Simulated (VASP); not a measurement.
The system is SnH2.

```
Sn H
1.0
     4.25959    0.00000    0.00000
    -2.12979    3.68891    0.00000
     0.00000    0.00000    5.40070
Sn H
2 4
Direct
  0.33333 0.66667 0.42228
  0.66667 0.33333 0.42228
  0.50000 0.00000 0.29374
  0.00000 0.50000 0.29374
  0.50000 0.50000 0.29374
  0.00000 0.00000 0.60320
```

The cell was generated, and may not be a known phase.

```yaml
Program: VASP 6.6.1
Task: relaxation of cell and atoms
Functional: PBE
Potentials_or_basis: VASP PAW PBE potentials, release 64 (Sn_d, H)
Cutoff: 500 eV
k_mesh: 3 × 3 × 2
Occupations: gaussian, width 0.15 eV
Spin: no spin polarisation
```

At the start: pressure 75.3 GPa; volume 14.14 Å³/atom.

Task: How do energy, volume and symmetry change on relaxing?

Result: Over 14 steps the energy falls by 2577.1 meV/atom and the volume is 20.85 Å³/atom (+47.4 %); space group P6mm (No. 183, to 0.1 Å) before and after.

Step by step:
```csv
step,energy change (eV),largest force (eV/Å),pressure (GPa),volume (Å³)
1,0.0000,15.0703,75.33,84.86
2,-11.0898,2.2588,-6.97,193.02
3,-15.2781,0.5829,-1.03,132.09
4,-15.2968,0.4512,-0.56,130.82
5,-15.3109,0.4247,0.34,128.63
6,-15.3075,0.4110,-0.08,129.62
7,-15.3613,0.3824,-0.10,130.29
8,-15.4206,0.2951,-0.02,132.06
9,-15.4209,0.3011,-0.03,131.95
10,-15.4316,0.2614,-0.26,132.00
11,-15.4431,0.1405,-0.94,132.14
12,-15.4483,0.1257,-0.84,131.43
13,-15.4599,0.0857,-0.55,129.30
14,-15.4628,0.0577,0.10,125.11
```

Final structure:
```xyz
6
Lattice="5.2273 0.0000 0.0000 -2.6137 4.5270 0.0000 0.0000 0.0000 5.2869" Properties=species:S:1:pos:R:3 pbc="T T T"
Sn    0.0000    3.0180    2.6771
Sn    2.6137    1.5090    2.6771
H     0.0000    4.5270    1.3677
H     3.9205    2.2635    1.3677
H     1.3068    2.2635    1.3677
H     2.6137    4.5270    2.8559
```

Caveat: the k points lie up to 0.59 Å⁻¹ apart in the final cell; the volume moved by over 15 % at a fixed basis, so the end points are rough; the relaxation stopped at a loose force limit of 0.08 eV/Å, so its end isn't a converged minimum.

The PBE cell relaxation behind this (6 atoms in its input) needed 3.3 min of wall time on one MPI rank of Intel Xeon 8481C. The command was `mpirun -np 1 vasp_std > vasp.out`. The host was shared with other jobs.
